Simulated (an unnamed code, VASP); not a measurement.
**Co in VASP and in the unnamed code**

INCAR

```
SYSTEM = Co
  PREC = Accurate
  ENCUT = 600
  EDIFF = 1E-6
  ISMEAR = -1
  SIGMA = 0.1
  LREAL = .False.
  LASPH = .True.
  NELM = 120
  ALGO = Normal
  ISIF = 2
  LWAVE = .False.
  LCHARG = .False.
  NBANDS = 24
  GGA_COMPAT = .False.
```

The input KPOINTS:

```
regular mesh
0
Gamma
  13 13 13
  0 0 0
```

The input POSCAR:

```
Co
1.0
    0.0000000000      2.3312310714      2.3312310714
    2.3312310714      0.0000000000      2.3312310714
    2.3312310714      2.3312310714      0.0000000000
Co
2
Direct
    0.1250000000      0.1250000000      0.1250000000
    0.8750000000      0.8750000000      0.8750000000
```

Input for the unnamed code:

```yaml
crystal:
  lattice:
    - [0.0, 2.3312310714, 2.3312310714]
    - [2.3312310714, 0.0, 2.3312310714]
    - [2.3312310714, 2.3312310714, 0.0]
  atoms:
    - { symbol: Co, position: [0.125, 0.125, 0.125] }
    - { symbol: Co, position: [0.875, 0.875, 0.875] }
hamiltonian:
  xc: lda
  pseudopotentials:
    kind: paw
    paw:
      Co: "pseudopotentials/Co.paw"
basis:
  ecutwfc: 420
  fft_grid_basis: typed
kpoints:
  mp_grid: { grid: [13, 13, 13], shift: [0, 0, 0] }
magnetization:
  spin_polarized: false
scf:
  occupations: { method: fermi_dirac, width: 0.1 }
  lower_state_search: "off"
output:
  stress: true
```

Alike in both runs: task single point; functional LDA; k mesh 13 × 13 × 13; occupations fermi-dirac, width 0.1 eV; no spin polarisation.

```csv
,VASP,unnamed code
version,VASP 6.6.1,unnamed code
potentials or method,"VASP PAW LDA potentials, release 64 (Co_sv), cutoff 600 eV","plane waves (420 eV) with PAW, scalar-relativistic"
valence electrons in the cell,34,34
```

```csv
,VASP,unnamed code,unnamed code less VASP
pressure (GPa),13.5,16.7,+3.20
```

LDA's correlation is that of Perdew and Zunger in VASP and of Perdew and Wang (1992) in the unnamed code.

Cost of the runs:

|  | VASP | unnamed code |
| --- | --- | --- |
| wall time | not given | 1.2 s |
| run on | 1 core | 2 threads |
| processor | AMD EPYC 9R45 (Zen 5) | Arm Neoverse V2 |
| launch command | `mpirun -np 1 vasp_std > vasp.out` | `dft run input.yaml --threads 2 --pin off --max-ram 5120MiB --backend cpu --events-out ev --progress --plain --runs-dir out` |

Each time is that of a single run on a shared host, so it is rough. A run may also have computed things that aren't shown. The unnamed code was a development build.
